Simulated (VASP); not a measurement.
Here is a VASP 6.6.1 calculation.

File INCAR:

```
SYSTEM = Zn
PREC = Accurate
ENCUT = 520
EDIFF = 1E-6
ISMEAR = 1
SIGMA = 0.05
LREAL = .FALSE.
LASPH = .TRUE.
NELM = 60
ALGO = Normal
ISIF = 2
LWAVE = .FALSE.
LCHARG = .FALSE.
LDIPOL = .TRUE.
IDIPOL = 3
DIPOL = 0.5 0.5 0.500
GGA = PS
NBANDS = 84
LUSENCCL = .FALSE.
```

The input KPOINTS:

```
Automatic mesh
0
G
  16 16 1
  0 0 0
```

Contents of POSCAR:

```
Zn
1.0
    3.1380740000      0.0000000000      0.0000000000
    0.0000000000      3.1380740000      0.0000000000
    0.0000000000      0.0000000000     32.2594070000
Zn
12
Direct
    0.0000000000      0.0000000000      0.2324903245
    0.5000000000      0.5000000000      0.2811284473
    0.0000000000      0.0000000000      0.3297665701
    0.5000000000      0.5000000000      0.3784046929
    0.0000000000      0.0000000000      0.4270428158
    0.5000000000      0.5000000000      0.4756809386
    0.0000000000      0.0000000000      0.5243190614
    0.5000000000      0.5000000000      0.5729571842
    0.0000000000      0.0000000000      0.6215953071
    0.5000000000      0.5000000000      0.6702334299
    0.0000000000      0.0000000000      0.7188715527
    0.5000000000      0.5000000000      0.7675096755
```

Potentials or basis: VASP PAW PBE potentials, release 64 (Zn).

The run is started by

```console
$ cat potpaw_PBE.64/Zn/POTCAR > POTCAR
$ mpirun -np 1 vasp_std > vasp.out
```

Predict the band gap on the k mesh.

zero (bands 72 and 73 overlap by 3.32 eV).

Estimate the largest force.

0.301 eV/Å.

Forces on the atoms (eV/Å):
```
Zn   0.000  0.000  0.301
Zn   0.000  0.000 -0.130
Zn   0.000  0.000  0.048
Zn   0.000  0.000  0.107
Zn   0.000  0.000  0.046
Zn   0.000  0.000 -0.008
Zn   0.000  0.000  0.008
Zn   0.000  0.000 -0.046
Zn   0.000  0.000 -0.107
Zn   0.000  0.000 -0.048
Zn   0.000  0.000  0.130
Zn   0.000  0.000 -0.301
```

Caveat: the PAW data sets were made with another functional, which shifts forces and pressure a little.

Run time: the PBEsol single point behind this (12 atoms in its input) took 12 min on one NVIDIA H100 GPU, with one MPI rank of AMD EPYC 7R13 (Zen 3). The host and GPU were shared, so the time is rough.
